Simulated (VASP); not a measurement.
Input of a VASP 6.6.1 run:

Contents of INCAR:

```
PREC     = Accurate       # precision mode
ENCUT    = 520            # plane-wave cutoff, eV
EDIFF    = 1E-6           # SCF threshold, eV
ISMEAR   = -1             # smearing method
SIGMA    = 0.05           # smearing width, eV
LREAL    = False          # projectors in reciprocal space
LASPH    = True           # aspherical terms in the spheres
NELM     = 80             # most SCF steps
ALGO     = Normal         # electronic algorithm
ISIF     = 2              # what is computed and relaxed
LWAVE    = False          # write WAVECAR
LCHARG   = False          # write CHGCAR
GGA      = PE             # functional
NBANDS   = 12             # bands
```

Contents of KPOINTS:

```
regular mesh
0
Gamma
  15 15 15
```

The input POSCAR:

```
In
1.0
    0.0000000000      2.3754817403      2.3754817403
    2.3754817403      0.0000000000      2.3754817403
    2.3754817403      2.3754817403      0.0000000000
In
1
Direct
    0.0000000000      0.0000000000      0.0000000000
```

Potentials or basis: VASP PAW PBE potentials, release 64 (In_d).

Command:

```console
$ cat potpaw_PBE.64/In_d/POTCAR > POTCAR
$ mpirun -np 1 vasp_std > vasp.out
```

Q: Predict the pressure.

A: 0.9 GPa.

Cost: the PBE single point behind this took 59 s of wall time on one MPI rank of Intel Xeon Platinum 8259CL (Skylake/Cascade Lake). The host was shared, so the time is rough.
